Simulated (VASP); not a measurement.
Write the native input for VASP 6.6.1 that does the following.

| Item | Value |
| --- | --- |
| Task | single point |
| Functional | PBE |
| Potentials or basis | VASP PAW PBE potentials, release 64 (In_d, As) |
| Cutoff | 500 eV |
| k mesh | 12 × 12 × 12 |
| Occupations | gaussian, width 0.1 eV |
| Spin | no spin polarisation |
| Dipole correction | no |
| Further INCAR settings | ALGO = Normal; EDIFF = 1e-06; NBANDS = 16 |

The structure of InAs lies in POSCAR:

```
InAs
1.0
    0.0000000000      3.0500000000      3.0500000000
    3.0500000000      0.0000000000      3.0500000000
    3.0500000000      3.0500000000      0.0000000000
In As
1 1
Direct
    0.0000000000      0.0000000000      0.0000000000
    0.2500000000      0.2500000000      0.2500000000
```

One way to write it, as run:

INCAR

```
SYSTEM = InAs
  PREC = Accurate
  ENCUT = 500
  EDIFF = 1E-6
  ISMEAR = 0
  SIGMA = 0.1
  LREAL = .FALSE.
  LASPH = .TRUE.
  NELM = 120
  ALGO = Normal
  ISIF = 2
  LWAVE = .FALSE.
  LCHARG = .TRUE.
  GGA = PE
  LELF = .TRUE.
  LVHAR = .TRUE.
  NBANDS = 16
  GGA_COMPAT = .FALSE.
```

KPOINTS

```
regular mesh
0
G
  12 12 12
  0 0 0
```

Potentials or basis: VASP PAW PBE potentials, release 64 (In_d, As).

The run is started by

```sh
$ cat potpaw_PBE.64/In_d/POTCAR potpaw_PBE.64/As/POTCAR > POTCAR
$ mpirun -np 1 vasp_std > vasp.out
```

It gave:

```yaml
Pressure: 2.3 GPa
Band_gap_on_the_k_mesh: zero (filled and empty bands touch)
```

Caveat: semilocal functionals underestimate gaps, and a narrow one can read as zero; spin-orbit coupling is left out, which moves the levels of the heavy elements.

Wall time 30 s on 1 thread of Intel(R) Xeon(R) Processor (Emerald Rapids) (shared host), peak memory 0.22 GiB.
